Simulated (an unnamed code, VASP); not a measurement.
**Two plane-wave programs on MnF2**

INCAR

```
SYSTEM = MnF2
PREC = Accurate
ENCUT = 600
EDIFF = 1E-6
ISMEAR = 0
SIGMA = 0.1
LREAL = .FALSE.
LASPH = .TRUE.
NELM = 200
ALGO = Normal
ISIF = 2
LWAVE = .FALSE.
LCHARG = .FALSE.
ISPIN = 2
MAGMOM = 5 -5 0 0 0 0
LORBIT = 11
LMAXMIX = 4
LDAU = .TRUE.
LDAUTYPE = 2
LDAUL = 2 -1
LDAUU = 1.9 0
LDAUJ = 0 0
LDAUPRINT = 1
GGA = PE
NBANDS = 40
GGA_COMPAT = .FALSE.
```

KPOINTS

```
Automatic mesh
0
G
  4 4 6
  0 0 0
```

The input POSCAR:

```
MnF2
1.0
    4.8738000000      0.0000000000      0.0000000000
    0.0000000000      4.8738000000      0.0000000000
    0.0000000000      0.0000000000      3.3107000000
Mn F
2 4
Direct
    0.0000000000      0.0000000000      0.0000000000
    0.5000000000      0.5000000000      0.5000000000
    0.3053000000      0.3053000000      0.0000000000
    0.1947000000      0.8053000000      0.5000000000
    0.6947000000      0.6947000000      0.0000000000
    0.8053000000      0.1947000000      0.5000000000
```

Input for the unnamed code:

```yaml
crystal:
  lattice:
    - [4.8738, 0.0, 0.0]
    - [0.0, 4.8738, 0.0]
    - [0.0, 0.0, 3.3107]
  atoms:
    - { symbol: Mn, position: [0.0, 0.0, 0.0], spin: 5.0 }
    - { symbol: Mn, position: [0.5, 0.5, 0.5], spin: -5.0 }
    - { symbol: F, position: [0.3053, 0.3053, 0.0] }
    - { symbol: F, position: [0.1947, 0.8053, 0.5] }
    - { symbol: F, position: [0.6947, 0.6947, 0.0] }
    - { symbol: F, position: [0.8053, 0.1947, 0.5] }
basis:
  ecutwfc: 420
kpoints:
  mp_grid: { grid: [4, 4, 6] }
hamiltonian:
  xc: pbe
  pseudopotentials: { kind: paw }
  hubbard: { sites: [{ species: Mn, l: d, u_eff: 1.9 }] }
scf:
  occupations: { method: gaussian, width: 0.1 }
  lower_state_search: "off"
output:
  forces: true
  stress: true
  eigenvalues: true
  populations: true
magnetization:
  spin_polarized: true
```

Alike in both runs: task single point; functional PBE; k mesh 4 × 4 × 6; occupations gaussian, width 0.1 eV; collinear spin; Hubbard terms Mn d U = 1.9 eV.

|  | VASP | unnamed code |
| --- | --- | --- |
| version | VASP 6.6.1 | unnamed code |
| potentials or method | VASP PAW PBE potentials, release 64 (Mn_pv, F) | scalar-relativistic, plane waves, PAW |
| plane-wave cutoff (eV) | 600 | 420 |
| valence electrons in the cell | 54 | 58 |

|  | VASP | unnamed code | unnamed code less VASP |
| --- | --- | --- | --- |
| gap on the k mesh at the Fermi level (eV) | 2.88 | 2.94 | +0.058 |
| least direct gap on the mesh (eV) | 2.93 | 2.99 | +0.059 |
| pressure (GPa) | 3.6 | 4.1 | +0.52 |
| traceless stress, the component that is largest in VASP (GPa) | 0.22 | 0.28 | +0.063 |
| rms of the force components (eV/Å) | 0.040 | 0.039 | -0.0007 |
| net moment per atom (μB) | 0.00 | 0.00 | 0.000 |
| size of the moment on the site where the two differ most (μB) | 4.61 | 4.19 | -0.418 |

Site moments also hang on the region over which each program counts them. The programs project onto different local orbitals, so the same U acts differently, and such runs can settle in different states. Atom by atom the forces differ by 0.001 eV/Å (rms over components). VASP's potentials hold 54 valence electrons a cell and the unnamed code's 58, so a difference there can come from the potentials and not from the codes.

How long it took:

|  | unnamed code | VASP |
| --- | --- | --- |
| wall time | 13 s | not given |
| run on | 2 threads | 1 core |
| processor | Arm Neoverse V2 | Intel Xeon 8259CL |
| launch command | `dft run input.yaml --threads 2 --pin off --max-ram 5120MiB --backend cpu --events-out ev --progress --plain --runs-dir out` | `mpirun -np 1 vasp_std > vasp.out` |

Each time is that of a single run on a shared host, so it is rough. A time includes anything else that the run computed. The unnamed code was a development build. These times show the scale of the cost.
